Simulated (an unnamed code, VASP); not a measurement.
## One calculation of WS2, two programs

The input INCAR:

```
PREC     = Accurate       # precision mode
ENCUT    = 400            # plane-wave cutoff, eV
EDIFF    = 1E-6           # SCF threshold, eV
ISMEAR   = 0              # smearing method
SIGMA    = 0.04           # smearing width, eV
LREAL    = F              # projectors in reciprocal space
LASPH    = T              # aspherical terms in the spheres
NELM     = 120            # most SCF steps
ALGO     = Normal         # electronic algorithm
ISIF     = 2              # what is computed and relaxed
LWAVE    = F              # write WAVECAR
LCHARG   = F              # write CHGCAR
LDIPOL   = T            
IDIPOL   = 3            
DIPOL    = 0.5 0.5 0.637
GGA      = PS             # functional
NBANDS   = 20             # bands
GGA_COMPAT= F            
NELMDL   = -8
```

The input KPOINTS:

```
regular mesh
0
Gamma
  12 12 1
```

File POSCAR:

```
WS2
1.0
    3.1458462041      0.0000000000      0.0000000000
   -1.5729231020      2.7243827292      0.0000000000
    0.0000000000      0.0000000000     25.3284903968
S W
2 1
Direct
    0.6666666667      0.3333333333      0.5740974829
    0.6666666667      0.3333333333      0.6993221959
    0.0000000000      1.0000000000      0.6376387868
```

Input for the unnamed code:

```yaml
crystal:
  lattice:
    - [3.1458462041, 0.0, 0.0]
    - [-1.572923102, 2.7243827292, 0.0]
    - [0.0, 0.0, 25.3284903968]
  atoms:
    - { symbol: S, position: [0.6666666667, 0.3333333333, 0.5740974829] }
    - { symbol: W, position: [0.0, 1.0, 0.6376387868] }
    - { symbol: S, position: [0.6666666667, 0.3333333333, 0.6993221959] }
basis:
  ecutwfc: 420
kpoints:
  mp_grid: { grid: [12, 12, 1] }
hamiltonian:
  xc: pbesol
  pseudopotentials: { kind: paw, paw: { folder: soft_1 } }
scf:
  occupations: { method: gaussian, width: 0.04 }
  n_extra_bands: 7
  max_iter: 160
output:
  forces: true
  eigenvalues: true
  write_density: true
  write_potential: true
  elf: true
  volumetric_format: npy
efield:
  axis: 3
  dipole_correction: true
```

Alike in both runs: task single point; functional PBEsol; k mesh 12 × 12 × 1; occupations gaussian, width 0.04 eV; no spin polarisation.

```csv
,VASP,unnamed code
version,VASP 6.6.1,unnamed code
potentials or method,"VASP PAW PBE potentials, release 64 (S, W_sv), cutoff 400 eV","scalar-relativistic, plane waves, PAW"
valence electrons in the cell,26,26
```

```tsv
	VASP	unnamed code	unnamed code less VASP
gap on the k mesh at the Fermi level (eV)	1.94	1.94	0.000
least direct gap on the mesh (eV)	1.99	1.99	-0.003
rms of the force components (eV/Å)	0.350	0.354	+0.0043
```

VASP's potentials were made for PBE, not for PBEsol, and the unnamed code warns of the same on its side. The unnamed code's warnings: xc potential rough in thin density.

Spin-orbit coupling is off throughout.

How long it took:

- unnamed code: 4 s of wall time on 2 threads of an Intel Xeon 6975P-C (Granite Rapids), started by `dft run input.yaml --threads 2 --pin off --max-ram 5120MiB --backend cpu --events-out ev --progress --plain --runs-dir out`.

Each time is that of a single run on a host shared with other jobs, which can slow it. A run may also have computed things that aren't shown. The unnamed code was a development build.
